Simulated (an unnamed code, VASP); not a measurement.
## Te2Pb3Se: VASP beside the unnamed code

Contents of INCAR:

```
SYSTEM = Te2Pb3Se
ALGO = Normal
EDIFF = 1E-6
EDIFFG = -0.025
ENCUT = 600
GGA = PE
IBRION = 2
ISIF = 3
ISMEAR = 0
LASPH = .TRUE.
LCHARG = .FALSE.
LREAL = .FALSE.
LWAVE = .FALSE.
NELM = 100
NSW = 80
PREC = Accurate
SIGMA = 0.1
```

The input KPOINTS:

```
k-points
0
G
  4 2 2
  0 0 0
```

The input POSCAR:

```
Te2Pb3Se
1.0
    2.2662426482     -3.8802419945     -0.0499515717
   -6.7145398940     -3.8316360009      0.0152026696
    0.0798099319     -0.0952284194    -11.2572752550
Te Pb Se
4 6 2
Direct
    0.4919652588      0.8382126051      0.3192934793
   -0.0100912095      0.3359116061      0.3200391716
    0.9855305951      0.6400994484      0.6610788912
    0.4923333242      0.1826602636      0.6841468866
    1.0372832859      0.6787162776      0.1500100487
    0.4886623845      0.1529297196      0.1578926789
    1.0022806896      0.9801702419      0.5001276853
    0.5111482737      0.4972475370      0.5035311384
    0.4902561506      0.8395908098      0.8502145843
   -0.0074987354      0.3425195708      0.8568569581
    0.0126053046      1.0191935774     -0.0075515047
    0.5055246778      0.4927483427      0.0043599824
```

Input for the unnamed code:

```yaml
crystal:
  lattice:
    - [2.2662426482, -3.8802419945, -0.0499515717]
    - [-6.714539894, -3.8316360009, 0.0152026696]
    - [0.0798099319, -0.0952284194, -11.257275255]
  atoms:
    - { symbol: Te, position: [0.4919652588, 0.8382126051, 0.3192934793] }
    - { symbol: Te, position: [-0.0100912095, 0.3359116061, 0.3200391716] }
    - { symbol: Te, position: [0.9855305951, 0.6400994484, 0.6610788912] }
    - { symbol: Te, position: [0.4923333242, 0.1826602636, 0.6841468866] }
    - { symbol: Pb, position: [1.0372832859, 0.6787162776, 0.1500100487] }
    - { symbol: Pb, position: [0.4886623845, 0.1529297196, 0.1578926789] }
    - { symbol: Pb, position: [1.0022806896, 0.9801702419, 0.5001276853] }
    - { symbol: Pb, position: [0.5111482737, 0.497247537, 0.5035311384] }
    - { symbol: Pb, position: [0.4902561506, 0.8395908098, 0.8502145843] }
    - { symbol: Pb, position: [-0.0074987354, 0.3425195708, 0.8568569581] }
    - { symbol: Se, position: [0.0126053046, 1.0191935774, -0.0075515047] }
    - { symbol: Se, position: [0.5055246778, 0.4927483427, 0.0043599824] }
basis:
  ecutwfc: 420
kpoints:
  mp_grid: { grid: [4, 2, 2] }
hamiltonian:
  xc: pbe
scf:
  occupations: { method: gaussian, width: 0.1 }
  lower_state_search: "off"
output:
  forces: true
  stress: true
  eigenvalues: true
relax:
  adjacent_minimum: "off"
  f_tol: 0.025
  max_steps: 60
  cell: { stress_tol: 0.25 }
```

Change from the starting cell: cell x2, atoms moved at random (sigma 0.1 Å) and cell strained at random (1.5 %), then relaxed without symmetry.

Alike in both runs: task relaxation of cell and atoms; functional PBE; k mesh 4 × 2 × 2; occupations gaussian, width 0.1 eV; no spin polarisation.

|  | VASP | unnamed code |
| --- | --- | --- |
| version | VASP 6.6.1 | unnamed code |
| potentials or method | VASP PAW PBE potentials, release 64 (Te, Pb_d, Se) | scalar-relativistic, plane waves, PAW |
| plane-wave cutoff (eV) | 600 | 420 |
| valence electrons in the cell | 120 | 180 |

```csv
,VASP,unnamed code,unnamed code less VASP
"gap on the k mesh at the Fermi level, each at its own relaxed structure (eV)",0.73,0.75,+0.016
relaxed volume (Å³/atom),33.73,33.79,+0.061
relaxed length of the cell vector where the two differ most in proportion (Å),4.569,4.578,+0.0087
```

VASP's potentials hold 120 valence electrons a cell and the unnamed code's 180, so a difference there can come from the potentials and not from the codes.

Neither program's run includes spin-orbit coupling.

Time and hardware:

- unnamed code: 111 s of wall time on 1 thread of an AMD EPYC 9R45 (Zen 5), started by `dft run input.yaml --threads 1 --pin off --max-ram 2560MiB --backend cpu --events-out ev --progress --plain --runs-dir out`.

Each run was timed once on a shared host, so it is rough. The unnamed code's time covers its whole relaxation, of 6 steps. The unnamed code was a development build.
